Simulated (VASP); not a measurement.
# Bi (P6_3/mmc) in VASP: a series of runs

Runs on Bi. Level: PBE. Tasks: relaxation of cell and atoms.

All numbers are computed with VASP 6.6.1; they aren't measurements. Logs are shortened: lines on timing, memory, paths and dates and some standing lists are left out, and cuts for length are marked.

## 1. The cell of the first run

It takes space group P6_3/mmc (No. 194, hexagonal). Conventional cell: a = 3.474 Å, b = 3.474 Å, c = 5.498 Å, α = 90.00°, β = 90.00°, γ = 120.00°. Bi (site symmetry -6m2) has 12 Bi at 3.40 to 3.47 Å within 4.5 Å.

This isn't the form of Bi at room conditions, which is rhombohedral.

## 2. Relaxation of cell and atoms, PBE, target pressure 6.3 GPa, at which the enthalpy is minimised

INCAR reads:

```
PREC = Accurate
ENCUT = 600
EDIFF = 1E-6
ISMEAR = -1
SIGMA = 0.08
LREAL = False
LASPH = True
NELM = 60
ALGO = Normal
ISIF = 3
LWAVE = False
LCHARG = False
GGA = PE
IBRION = 2
NSW = 32
EDIFFG = -0.005
PSTRESS = 63.0
```

KPOINTS reads:

```
regular mesh
0
Gamma
  13 13 7
```

POSCAR reads:

```
Bi
1.0
    3.4738571903      0.0000000000      0.0000000000
   -1.7369285952      3.0084485759      0.0000000000
    0.0000000000      0.0000000000      5.4982449800
Bi
2
Direct
    0.3333333333      0.6666666667      0.2500000000
    0.6666666667      0.3333333333      0.7500000000
```

Potentials or basis: VASP PAW PBE potentials, release 64 (Bi_d).

Run with:

```sh
$ cat potpaw_PBE.64/Bi_d/POTCAR > POTCAR
$ mpirun -np 1 vasp_std > vasp.out
```

OUTCAR:

```text
PREC = Accurate
   ENCUT = 600
   EDIFF = 1E-6
   ISMEAR = -1
   LREAL = False
   LASPH = True
   NELM = 60
   ISIF = 3
   GGA = PE
   IBRION = 2
   NSW = 32
   EDIFFG = -0.005
   PSTRESS = 63.0

 ion  position               nearest neighbor table
   1  0.333  0.667  0.250-   2 3.40   2 3.40   2 3.40   2 3.40   2 3.40   2 3.40
   2  0.667  0.333  0.750-   1 3.40   1 3.40   1 3.40   1 3.40   1 3.40   1 3.40

  LATTYP: Found a hexagonal cell.
 ALAT       =     3.4738571903
 C/A-ratio  =     1.5827492838

  Lattice vectors:

 A1 = (   3.4738571903,   0.0000000000,   0.0000000000)
 A2 = (  -1.7369285952,   3.0084485759,   0.0000000000)
 A3 = (   0.0000000000,   0.0000000000,   5.4982449800)

Analysis of symmetry for initial positions (statically):
=====================================================================
 Subroutine PRICEL returns:
 Original cell was already a primitive cell.

 Routine SETGRP: Setting up the symmetry group for a
 hexagonal supercell.

 Subroutine GETGRP returns: Found 24 space group operations
 (whereof 12 operations were pure point group operations)
 out of a pool of 24 trial point group operations.

The static configuration has the point symmetry D_3d.
 The point group associated with its full space group is D_6h.

Analysis of symmetry for dynamics (positions and initial velocities):
=====================================================================
 Subroutine PRICEL returns:
 Original cell was already a primitive cell.

 Routine SETGRP: Setting up the symmetry group for a
 hexagonal supercell.

 Subroutine GETGRP returns: Found 24 space group operations
 (whereof 12 operations were pure point group operations)
 out of a pool of 24 trial point group operations.

The dynamic configuration has the point symmetry D_3d.
 The point group associated with its full space group is D_6h.

 Subroutine INISYM returns: Found 24 space group operations
 (whereof 12 operations are pure point group operations),
 and found     1 'primitive' translations

----------------------------------------------------------------------------------------

                                     Primitive cell

  volume of cell :      57.4617

[... 78 lines left out ...]
 SYSTEM =  unknown system
   PREC   = accura    normal or accurate (medium, high low for compatibility)
   ISTART =      0    job   : 0-new  1-cont  2-samecut
   ICHARG =      2    charge: 1-file 2-atom 10-const
   ISPIN  =      1    spin polarized calculation?
   LNONCOLLINEAR =      F non collinear calculations
   LSORBIT =      F    spin-orbit coupling
   LASPH  =      T    aspherical Exc in radial PAW
   ENCUT  =  600.0 eV  44.10 Ry    6.64 a.u.   6.94  6.94 10.98*2*pi/ulx,y,z
   NELM   =     60;   NELMIN=  2; NELMDL= -5     # of ELM steps
   EDIFF  = 0.1E-05   stopping-criterion for ELM
   LREAL  =      F    real-space projection
   EDIFFG = -.5E-02   stopping-criterion for IOM
   NSW    =     32    number of steps for IOM
   IBRION =      2    ionic relax: 0-MD 1-quasi-New 2-CG
   NFREE  =      1    steps in history (QN), initial steepest desc. (CG)
   ISIF   =      3    stress and relaxation
   ISYM   =      2    0-nonsym 1-usesym 2-fastsym
   POTIM  = 0.5000    time-step for ionic-motion
   TEBEG  =    0.0;   TEEND  =   0.0 temperature during run
   PSTRESS=   63.0 pullay stress
   NELECT =      30.0000    total number of electrons
   NUPDOWN=      -1.0000    fix difference up-down
   EMIN   =  10.00;   EMAX   =-10.00  energy-range for DOS
   EFERMI =   0.00;   METHOD = LEGACY
   ISMEAR =    -1;   SIGMA  =   0.08  broadening in eV -4-tet -1-fermi 0-gaus
   EFERMI_NEDOS =   21; number of points for ismear=-14 and -15
   IALGO  =     38    algorithm
   IMIX   =      4    mixing-type and parameters
     AMIX     =   0.40;   BMIX     =  1.00
     AMIX_MAG =   1.60;   BMIX_MAG =  1.00
  volume/ion in A,a.u.               =      28.73       193.89
  Fermi-wavevector in a.u.,A,eV,Ry     =   1.318223  2.491081 23.643022  1.737713
  Thomas-Fermi vector in A             =   2.448209
   LORBIT       =      0    0 simple, 1 ext, 2 COOP (PROOUT), +10 PAW based schemes
   GGA     = PE    functional components
   LHFCALC =     F    Hartree Fock is set to
   AEXX    =    0.0000 exact exchange contribution
   IVDW    =     0    specifies the selected vdW correction
   LEPSILON=     F    determine dielectric tensor
   LRPA    =     F    only Hartree local field effects (RPA)
 conjugate gradient relaxation of ions
 non-spin polarized calculation
  energy-cutoff  :      600.00
  volume of cell :       57.46
 maximum number of plane-waves:      1930
 NGX is ok and might be reduce to    28

 number of electron      29.9999997 magnetization

 Free energy of the ion-electron system (eV)
  ---------------------------------------------------
  ext. energy  EPLUGINS =         0.00000000
  ---------------------------------------------------
  free energy    TOTEN  =        -7.39153173 eV

  energy without entropy =       -7.36653644  energy(sigma->0) =       -7.37903409

 E-fermi :   9.0764     XC(G=0): -10.6807

 val. band max:        9.0147351256   @ k =   0.3846   0.2308   0.0000
 cond. band min:       9.0826207511   @ k =   0.1538   0.0000   0.4286
 fundamental gap:      0.0678856255
 Fermi energy:         9.0764104691

 k-point     1 :       0.0000    0.0000    0.0000
  band No.  band energies     occupation
      1     -14.1281      2.00000
      2     -14.1210      2.00000
      3     -14.0980      2.00000
      4     -14.0980      2.00000
      5     -14.0847      2.00000
      6     -14.0847      2.00000
[... 505 lines left out ...]
      6     -14.0573      2.00000
[... 11 lines left out ...]
     18      14.0548      0.00000
     19      15.9446      0.00000

 [... further k-points ...]
[... 5 lines left out ...]
  --------------------------------------------------------------------------------------
  -------------------------------------------------------------------------------------
  Total        2.2519600      2.2519600      2.2638140     -0.0000000      0.0000000      0.0000000
  in kB       62.7903069     62.7903069     63.1208264     -0.0000000      0.0000000      0.0000000
  external PRESSURE =      -0.0995199 kB  Pullay stress =      63.0000000 kB

 VOLUME and BASIS-vectors are now :
 -----------------------------------------------------------------------------
  energy-cutoff  :      600.00
  volume of cell :       57.46
      direct lattice vectors                 reciprocal lattice vectors
     3.473857190  0.000000000  0.000000000     0.287864453  0.166198619  0.000000000
    -1.736928595  3.008448576  0.000000000     0.000000000  0.332397239  0.000000000
     0.000000000  0.000000000  5.498244980     0.000000000  0.000000000  0.181876218

 POSITION                                       TOTAL-FORCE (eV/Angst)
 -----------------------------------------------------------------------------------
     -0.00000      2.00563      1.37456         0.000000     -0.000000      0.000000
      1.73693      1.00282      4.12368        -0.000000      0.000000      0.000000
 -----------------------------------------------------------------------------------
    total drift:                                0.000000     -0.000000      0.000000

  FREE ENERGIE OF THE ION-ELECTRON SYSTEM (eV)
  ---------------------------------------------------
  free  energy   TOTEN  =        -7.3915317320 eV

  energy  without entropy=       -7.3665364424  energy(sigma->0) =       -7.37903409

  enthalpy is  TOTEN    =        -5.1320511855 eV   P V=        2.2594805465

 reached required accuracy - stopping structural energy minimisation
```

OSZICAR:

```text
N       E                     dE             d eps       ncg     rms          rms(c)
DAV:   1     0.305501039278E+03    0.30550E+03   -0.18191E+04  3198   0.224E+03
DAV:   2     0.171140131853E+02   -0.28839E+03   -0.28395E+03  3207   0.501E+02
DAV:   3    -0.652916156843E+01   -0.23643E+02   -0.22962E+02  3753   0.160E+02
DAV:   4    -0.736241105727E+01   -0.83325E+00   -0.83072E+00  3627   0.311E+01
DAV:   5    -0.740149451074E+01   -0.39083E-01   -0.39079E-01  4324   0.620E+00    0.613E-01
DAV:   6    -0.739355200643E+01    0.79425E-02   -0.25463E-02  3804   0.192E+00    0.348E-01
DAV:   7    -0.739148633180E+01    0.20657E-02   -0.10797E-02  3723   0.133E+00    0.109E-01
DAV:   8    -0.739153239882E+01   -0.46067E-04   -0.72525E-04  3513   0.358E-01    0.972E-03
DAV:   9    -0.739153520818E+01   -0.28094E-05   -0.22065E-05  4671   0.418E-02    0.529E-03
DAV:  10    -0.739153187903E+01    0.33291E-05   -0.80363E-07  1984   0.102E-02    0.509E-04
DAV:  11    -0.739153173200E+01    0.14703E-06   -0.13517E-07  1866   0.570E-03
   1 F= -.51320512E+01 E0= -.51195535E+01  d E =-.513205E+01
```

CONTCAR:

```text
Bi
   1.00000000000000
     3.4738571903000000    0.0000000000000000    0.0000000000000000
    -1.7369285952000000    3.0084485759000001    0.0000000000000000
     0.0000000000000000    0.0000000000000000    5.4982449799999999
  Bi
     2
Direct
     0.3333333332999970    0.6666666667000030    0.2500000000000000
     0.6666666667000030    0.3333333332999970    0.7500000000000000

  0.00000000E+00  0.00000000E+00  0.00000000E+00
  0.00000000E+00  0.00000000E+00  0.00000000E+00
```

Wall time 30 s (1 thread of Intel Xeon 6975P-C (Granite Rapids), shared host); peak memory 0.24 GiB.

Results:

```yaml
Free_energy: -7.3915 eV
Pressure_after_relaxing: 6.3 GPa
Band_gap_on_the_k_mesh: zero (bands 15 and 16 overlap by 6.53 eV)
```

Final structure:
```xyz
2
Lattice="3.4739 0.0000 0.0000 -1.7369 3.0084 0.0000 0.0000 0.0000 5.4982" Properties=species:S:1:pos:R:3 pbc="T T T"
Bi    0.0000    2.0056    1.3746
Bi    1.7369    1.0028    4.1237
```

Levels at points of the mesh, in eV from the Fermi level:
| k point | band 13 | band 14 | band 15 | band 16 | band 17 | band 18 |
| --- | --- | --- | --- | --- | --- | --- |
| (0.00, 0.00, 0.00) | -5.78 | 3.31 | 3.31 | 5.17 | 5.17 | 6.04 |

Caveat: the cell is relaxed towards a set pressure, so the run minimises the enthalpy, not the energy; spin-orbit coupling is left out, which moves the levels of the heavy elements.

## 3. Relaxation of cell and atoms, PBE, target pressure 6.3 GPa, at which the enthalpy is minimised

This run uses another cell than the first one, of 28.86 Å³/atom.

INCAR reads:

```
SYSTEM = Bi
PREC = Accurate
ENCUT = 600
EDIFF = 1E-6
ISMEAR = -1
SIGMA = 0.08
LREAL = .FALSE.
LASPH = .TRUE.
NELM = 60
ALGO = Normal
ISIF = 3
LWAVE = .FALSE.
LCHARG = .FALSE.
GGA = PE
IBRION = 2
NSW = 60
EDIFFG = -0.005
PSTRESS = 63.0
```

KPOINTS reads:

```
regular mesh
0
G
  13 13 7
  0 0 0
```

POSCAR reads:

```
Bi
1.0
    3.4523328520      0.0000000000      0.0000000000
   -1.7261664260      2.9898079522      0.0000000000
    0.0000000000      0.0000000000      5.5927792202
Bi
2
Direct
    0.3333333333      0.6666666667      0.2500000000
    0.6666666667      0.3333333333      0.7500000000
```

Potentials or basis: VASP PAW PBE potentials, release 64 (Bi_d).

Run with:

```sh
$ cat potpaw_PBE.64/Bi_d/POTCAR > POTCAR
$ mpirun -np 1 vasp_std > vasp.out
```

Run time: 2.9 min. Hardware: 1 thread of Intel Xeon 6975P-C (Granite Rapids), shared host; peak memory 0.25 GiB.

It converged, with:

- Free energy: -7.3911 eV
- Relaxed volume: 28.73 Å³/atom
- Relaxed cell: a = 3.473 Å, b = 3.473 Å, c = 5.501 Å, α = 90.00°, β = 90.00°, γ = 120.00°
- Space group after relaxing (to 0.1 Å): P6_3/mmc (No. 194)
- Energy change on relaxing (the run minimises the enthalpy): +4.4 meV/atom
- Ionic steps: 9
- Pressure after relaxing: 6.3 GPa
- Band gap on the k mesh: zero (bands 15 and 16 overlap by 6.55 eV)

Step by step:
```tsv
step	energy change (eV)	largest force (eV/Å)	pressure (GPa)	volume (Å³)
1	0.0000	0.0000	6.06	57.73
2	0.0135	0.0000	6.54	57.37
3	0.0134	0.0000	6.56	57.37
4	0.0144	0.0000	6.52	57.34
5	0.0164	0.0000	6.56	57.27
6	0.0214	0.0000	6.74	57.14
7	0.0190	0.0000	6.71	57.20
8	0.0055	0.0000	6.18	57.53
9	0.0087	0.0000	6.31	57.45
```

Final structure:
```
Bi
1.0
     3.47258    0.00000    0.00000
    -1.73629    3.00734    0.00000
     0.00000    0.00000    5.50124
Bi
2
Direct
  0.33333 0.66667 0.25000
  0.66667 0.33333 0.75000
```

Levels at points of the mesh, in eV from the Fermi level:
| k point | band 13 | band 14 | band 15 | band 16 | band 17 | band 18 |
| --- | --- | --- | --- | --- | --- | --- |
| (0.00, 0.00, 0.00) | -5.78 | 3.32 | 3.32 | 5.18 | 5.18 | 6.03 |

Caveat: the cell is relaxed towards a set pressure, so the run minimises the enthalpy, not the energy; spin-orbit coupling is left out, which moves the levels of the heavy elements.

The gap in the log of VASP goes by the Fermi energy; the results here count the filled bands.